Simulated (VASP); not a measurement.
**LiSb3: single point with PBE**

Crystal: LiSb3.

```
Li Sb
1.0
     4.68102    0.00000    0.00000
     0.00000    4.68102    0.00000
     0.00000    0.00000    4.68102
Li Sb
1 3
Cartesian
  0.0000 0.0000 0.0000
  2.3405 0.0000 2.3405
  0.0000 2.3405 2.3405
  2.3405 2.3405 0.0000
```

```json
{
 "Program": "VASP 6.6.1",
 "Task": "single point",
 "Functional": "PBE",
 "Potentials or basis": "VASP PAW PBE potentials, release 64 (Li_sv, Sb)",
 "Cutoff": "750 eV",
 "k mesh": "2 × 2 × 2",
 "Occupations": "fermi-dirac, width 0.1 eV",
 "Spin": "no spin polarisation"
}
```

```yaml
Pressure: 1.4 GPa
Band_gap_on_the_k_mesh: zero (bands 9 and 10 overlap by 1.83 eV)
```

Levels at points of the mesh, in eV from the Fermi level:
```csv
k point,band 6,band 7,band 8,band 9,band 10,band 11
"(0.00, 0.00, 0.00)",-3.25,-3.25,1.75,1.76,1.76,1.76
"(0.50, 0.00, 0.00)",-2.10,-0.61,-0.61,-0.29,-0.08,0.29
"(0.50, 0.50, 0.00)",-1.49,-0.44,-0.09,-0.09,0.02,0.02
"(0.50, 0.50, 0.50)",-3.73,-3.73,-3.73,1.39,4.91,4.91
```

It took 16 s on 1 thread of Intel Xeon 8481C, on a shared host, peak memory 0.25 GiB.

Caveat: the k points lie up to 0.67 Å⁻¹ apart, too coarse for converged energies and pressures of a metal; spin-orbit coupling is left out, which moves the levels of the heavy elements.
